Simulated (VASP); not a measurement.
Input of a VASP 6.6.1 run:

Contents of INCAR:

```
SYSTEM = SiC
  PREC = Accurate
  ENCUT = 600
  EDIFF = 1E-8
  ISMEAR = 0
  SIGMA = 0.01
  LREAL = .False.
  LASPH = .True.
  NELM = 120
  ALGO = Normal
  ISIF = 2
  LWAVE = .False.
  LCHARG = .False.
  GGA = PE
  IBRION = 8
  NSW = 1
  LEPSILON = .True.
  GGA_COMPAT = .False.
```

KPOINTS

```
Automatic mesh
0
Gamma
  10 10 10
  0 0 0
```

Contents of POSCAR:

```
SiC
1.0
    0.0000000000      2.1898629697      2.1898629697
    2.1898629697      0.0000000000      2.1898629697
    2.1898629697      2.1898629697      0.0000000000
Si C
1 1
Direct
    0.7500000000      0.7500000000      0.7500000000
    0.0000000000      0.0000000000      0.0000000000
```

Potentials or basis: VASP PAW PBE potentials, release 64 (Si, C).

Command:

```console
$ cat potpaw_PBE.64/Si/POTCAR potpaw_PBE.64/C/POTCAR > POTCAR
$ mpirun -np 1 vasp_std > vasp.out
```

Problem. Estimate the electronic dielectric tensor (diagonal).

Solution. 7.04.

Problem. Estimate the Born charges (mean of the diagonal).

Solution. Si +2.68; C -2.68 e.

Problem. Predict the highest phonon frequency at Γ, LO-TO splitting left out.

Solution. 775 cm⁻¹.

Electronic dielectric tensor:
```
7.04 0.00 0.00
0.00 7.04 0.00
0.00 0.00 7.04
```

Cost: the PBE phonon run behind this took 5.6 min of wall time on one MPI rank of Intel Xeon 8481C. The host was shared with other jobs, which can slow a run.
